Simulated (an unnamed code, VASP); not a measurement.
**One calculation of MoS2, two programs**

POSCAR

```
MoS2
1.0
    3.1730199293      0.0000000000      0.0000000000
   -1.5865099647      2.7479158655      0.0000000000
    0.0000000000      0.0000000000     12.3115369996
Mo S
2 4
Direct
    0.3333333333      0.6666666667      0.2500000000
    0.6666666667      0.3333333333      0.7500000000
    0.6666666667      0.3333333333      0.3762624157
    0.6666666667      0.3333333333      0.1237375843
    0.3333333333      0.6666666667      0.8762624157
    0.3333333333      0.6666666667      0.6237375843
```

File INCAR.step1:

```
SYSTEM = MoS2
  PREC = Accurate
  ENCUT = 520
  ISMEAR = 0
  SIGMA = 0.01
  LREAL = .FALSE.
  LASPH = .TRUE.
  NELM = 100
  NBANDS = 35
  GGA = PE
  ALGO = Normal
  EDIFF = 1E-4
  LWAVE = .TRUE.
  LCHARG = .FALSE.
```

Contents of INCAR.step2:

```
SYSTEM = MoS2
  PREC = Accurate
  ENCUT = 520
  EDIFF = 1E-6
  ISMEAR = 0
  SIGMA = 0.01
  LREAL = .FALSE.
  LASPH = .TRUE.
  NELM = 100
  ALGO = Normal
  ISIF = 2
  LWAVE = .FALSE.
  LCHARG = .TRUE.
  METAGGA = R2SCAN
  LMIXTAU = .TRUE.
  LELF = .TRUE.
  LVHAR = .TRUE.
  NBANDS = 35
  ISTART = 1
```

File KPOINTS:

```
regular mesh
0
G
  12 12 2
  0 0 0
```

Input for the unnamed code:

```yaml
crystal:
  lattice:
    - [3.1730199293, 0.0, 0.0]
    - [-1.5865099647, 2.7479158655, 0.0]
    - [0.0, 0.0, 12.3115369996]
  atoms:
    - { symbol: Mo, position: [0.3333333333, 0.6666666667, 0.25] }
    - { symbol: Mo, position: [0.6666666667, 0.3333333333, 0.75] }
    - { symbol: S, position: [0.6666666667, 0.3333333333, 0.3762624157] }
    - { symbol: S, position: [0.6666666667, 0.3333333333, 0.1237375843] }
    - { symbol: S, position: [0.3333333333, 0.6666666667, 0.8762624157] }
    - { symbol: S, position: [0.3333333333, 0.6666666667, 0.6237375843] }
kpoints:
  mp_grid: { grid: [12, 12, 2] }
  band_path:
    path:
      - [0.0, 0.0, 0.0]
      - [0.5, 0.0, 0.0]
      - [0.3333333333, 0.3333333333, 0.0]
      - [0.0, 0.0, 0.5]
      - [0.5, 0.0, 0.5]
      - [0.3333333333, 0.3333333333, 0.5]
      - [0.177083, 0.177083, 0.0]
    npoints: 1
hamiltonian:
  xc: r2scan
scf:
  occupations: { method: fixed }
  n_extra_bands: 5
output:
  forces: true
  stress: true
  eigenvalues: true
```

Change from the starting cell: uniaxial_z strain -1.0%.

Alike in both runs: task single point; functional r2SCAN; k mesh 12 × 12 × 2; no spin polarisation.

```csv
,VASP,unnamed code
version,VASP 6.6.1,unnamed code
potentials or method,"VASP PAW PBE potentials, release 64 (Mo_sv, S)","plane waves, PAW"
plane-wave cutoff (eV),520,500
occupations,"gaussian, width 0.01 eV",fixed
valence electrons in the cell,52,52
```

|  | VASP | unnamed code | unnamed code less VASP |
| --- | --- | --- | --- |
| gap on the k mesh at the Fermi level (eV) | 1.00 | 0.99 | -0.012 |
| pressure (GPa) | 1.5 | 1.4 | -0.05 |
| traceless stress, the component that is largest in VASP (GPa) | 0.13 | 0.18 | +0.058 |
| rms of the force components (eV/Å) | 0.024 | 0.026 | +0.0018 |

VASP's potentials were made for PBE, not for r2SCAN. Atom by atom the forces differ by 0.002 eV/Å (rms over components).

Run times:

- unnamed code: 7.7 s of wall time on 2 threads of an AMD EPYC 7R13 (Zen 3), started by `dft run input.yaml --threads 2 --pin off --max-ram 20275MiB --backend cpu --events-out ev --progress --plain --runs-dir out`.

Each run was timed once on a shared host, so it is rough. A run may also have computed things that aren't shown. The unnamed code was a development build.
